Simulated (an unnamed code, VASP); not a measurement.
Given: the input of a run of VASP 6.6.1 on Li2S.

File INCAR:

```
SYSTEM = Li2S
ALGO     = Normal         ! electronic algorithm
EDIFF    = 1E-6           ! SCF threshold, eV
ENCUT    = 750            ! plane-wave cutoff, eV
GGA      = PS             ! functional
GGA_COMPAT= .FALSE.      
ISIF     = 2              ! what is computed and relaxed
ISMEAR   = -1             ! smearing method
LASPH    = .TRUE.         ! aspherical terms in the spheres
LCHARG   = .FALSE.        ! write CHGCAR
LREAL    = .FALSE.        ! projectors in reciprocal space
LWAVE    = .FALSE.        ! write WAVECAR
NBANDS   = 13             ! bands
NELM     = 120            ! most SCF steps
PREC     = Accurate       ! precision mode
SIGMA    = 0.05           ! smearing width, eV
```

Contents of KPOINTS:

```
k-points
0
G
  8 8 8
  0 0 0
```

Contents of POSCAR:

```
Li2S
1.0
    0.0000000000      2.8819319242      2.8819319242
    2.8819319242      0.0000000000      2.8819319242
    2.8819319242      2.8819319242      0.0000000000
S Li
1 2
Direct
    0.0000000000      0.0000000000      0.0000000000
    0.7500000000      0.7500000000      0.7500000000
    0.2500000000      0.2500000000      0.2500000000
```

Potentials or basis: VASP PAW PBE potentials, release 64 (S, Li_sv).

Run with:

```sh
$ cat potpaw_PBE.64/S/POTCAR potpaw_PBE.64/Li_sv/POTCAR > POTCAR
$ mpirun -np 1 vasp_std > vasp.out
```

Set up the same calculation for the unnamed code. Potentials there: all-electron LAPW, scalar-relativistic.

As run (the cutoff follows the program's own potentials):

input.yaml

```yaml
crystal:
  lattice:
    - [0.0, 2.8819319242, 2.8819319242]
    - [2.8819319242, 0.0, 2.8819319242]
    - [2.8819319242, 2.8819319242, 0.0]
  atoms:
    - { symbol: S, position: [0.0, 0.0, 0.0] }
    - { symbol: Li, position: [0.75, 0.75, 0.75] }
    - { symbol: Li, position: [0.25, 0.25, 0.25] }
kpoints:
  mp_grid: { grid: [8, 8, 8] }
scf:
  occupations: { method: fermi_dirac, width: 0.05 }
hamiltonian:
  xc: pbesol
  pseudopotentials: { kind: all_electron, lapw: { basis_error: 0.001 } }
output:
  forces: true
  stress: true
  eigenvalues: true
```

Potentials or basis: all-electron LAPW, scalar-relativistic.

Launch:

```sh
$ dft run input.yaml --threads 2 --pin off --max-ram 8192MiB --backend cpu --events-out ev --progress --plain --runs-dir out
```

Both were run:

|  | VASP | unnamed code | unnamed code less VASP |
| --- | --- | --- | --- |
| gap on the k mesh at the Fermi level (eV) | 3.24 | 3.24 | +0.001 |
| least direct gap on the mesh (eV) | 3.93 | 3.93 | -0.002 |
| pressure (GPa) | -2.2 | -2.2 | +0.07 |

VASP's potentials were made for PBE, not for PBEsol. The unnamed code ran all-electron here, and VASP with PAW potentials.

Run times:

|  | VASP | unnamed code |
| --- | --- | --- |
| wall time | not given | 2.8 s |
| run on | 1 core | 2 threads |
| processor | Intel Xeon 6975P-C (Granite Rapids) | Arm Neoverse N1 |
| launch command | `mpirun -np 1 vasp_std > vasp.out` | `dft run input.yaml --threads 2 --pin off --max-ram 8192MiB --backend cpu --events-out ev --progress --plain --runs-dir out` |

Each time is that of a single run on a host shared with other jobs, which can slow it. A run may also have computed things that aren't shown. The unnamed code was a development build.
